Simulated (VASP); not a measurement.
Runs of VASP 6.6.1 on Ga3Se. The structure is that of space group Pm-3m (No. 221), or close to it. The cells are those of the table. 

```csv
cell,k mesh,smearing,gap on the mesh (eV),pressure (GPa)
"a = 4.432 Å, 4 atoms",5 × 5 × 5,gaussian 0.01 eV,none,-3.5
"a = 8.376 Å, 4 atoms",4 × 4 × 4,gaussian 0.1 eV,none,-0.9
"a = 4.432 Å, 4 atoms",10 × 10 × 10,methfessel-paxton 0.05 eV,none,(a)
"a = 4.432 Å, 4 atoms",5 × 5 × 5,gaussian 0.4 eV,none,-3.2
"a = 4.432 Å, 4 atoms",5 × 5 × 5,gaussian 0.1 eV,none,-3.2
```

Alike in all rows: task single point; level PBEsol; potentials or basis VASP PAW PBE potentials, release 64 (Ga_d, Se); no spin polarisation; cutoff (eV) 500.

**Question.** Estimate the missing entries.

**Answer.** (a) -3.6.

Caveats: the PAW data sets were made with another functional, which shifts forces and pressure a little; the cell stands under tension (at least some runs); the nearest neighbours stand farther apart than a usual bond (at least some runs); so wide a smearing shifts energies and pressures (at least some runs).

A k mesh can miss the band edges, and the runs leave out spin-orbit coupling on Ga, Se.

A gap of «none» marks levels without a gap at the run's occupations.

Time and hardware: 5 timed runs behind this (PBEsol single point; inputs of 4 atoms) took 15 s to 6.8 min of wall time each (median 41 s), on one MPI rank of Intel Xeon (Emerald Rapids) or Intel Xeon 8481C. Launch command: `mpirun -np 1 vasp_std > vasp.out`. The hosts were shared with other jobs, which can slow a run.
